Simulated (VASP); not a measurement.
**Ga7PdN8: single point with PBEsol+U**

The system is Ga7PdN8.

```
Pd Ga N
1.0
     6.38000    0.00000    0.00000
    -3.19000    5.52524    0.00000
     0.00000    0.00000    5.18900
Pd Ga N
1 7 8
Cartesian
  1.5950 0.9209 5.1738
  0.0165 3.6930 0.0072
  4.7850 0.9018 0.0072
  3.1735 3.6930 0.0072
  -0.0204 1.8535 2.5813
  -1.5950 4.5808 2.5813
  3.2104 1.8535 2.5813
  1.5950 4.6044 2.5874
  1.5950 0.9209 2.0952
  0.0076 3.6879 1.9400
  4.7850 0.9121 1.9400
  3.1824 3.6879 1.9400
  -0.1103 1.9054 4.5120
  -1.5950 4.4770 4.5120
  3.3003 1.9054 4.5120
  1.5950 4.6044 4.5341
```

```json
{"Program": "VASP 6.6.1", "Task": "single point", "Functional": "PBEsol", "Potentials or basis": "VASP PAW PBE potentials, release 64 (Pd, Ga_d, N)", "Cutoff": "520 eV", "k mesh": "3 × 3 × 3", "Occupations": "gaussian, width 0.05 eV", "Spin": "no spin polarisation", "Hubbard terms": "Pd d U = 2.0 eV"}
```

| Property | Result |
| --- | --- |
| Pressure | 2.7 GPa |
| Largest force | 0.925 eV/Å |
| Band gap on the k mesh | zero (an odd number of electrons rules out a gap without spin polarisation) |

Forces in eV/Å, atoms in the order of the input:
```
Pd   0.000  0.000 -0.925
Ga  -0.029 -0.017  0.030
Ga   0.000  0.033  0.030
Ga   0.029 -0.017  0.030
Ga  -0.124  0.072  0.043
Ga   0.000 -0.143  0.043
Ga   0.124  0.072  0.043
Ga   0.000  0.000  0.000
N    0.000  0.000 -0.082
N    0.042  0.024  0.003
N    0.000 -0.048  0.003
N   -0.042  0.024  0.003
N   -0.009  0.005  0.263
N    0.000 -0.010  0.263
N    0.009  0.005  0.263
N    0.000  0.000 -0.008
```

Stress tensor (GPa, compression positive):
```
3.09 0.00 0.00
0.00 3.09 0.00
0.00 0.00 1.77
```

Levels at points of the mesh, in eV from the Fermi level:
```csv
k point,band 67,band 68,band 69,band 70,band 71,band 72,band 73,band 74
"(0.00, 0.00, 0.00)",-1.70,-1.40,-1.40,-0.34,0.48,0.48,1.06,3.37
```

Eigenvalues of the final occupation matrices:
```tsv
site	spin	trace	eigenvalues
site 1 d	1	4.33	0.76 0.82 0.82 0.96 0.96
site 1 d	2	4.33	0.76 0.82 0.82 0.96 0.96
```

Run time: 4.7 min on 1 thread of Intel(R) Xeon(R) Platinum 8375C CPU @ 2.90GHz (Ice Lake) (shared host), peak memory 0.33 GiB.

Caveat: the k points lie up to 0.40 Å⁻¹ apart, too coarse for converged energies and pressures of a metal; the PAW data sets were made with another functional, which shifts forces and pressure a little; an odd number of electrons without spin polarisation forces a metal; a magnetic or distorted state may lie lower; U without spin polarisation on a metal has little footing.
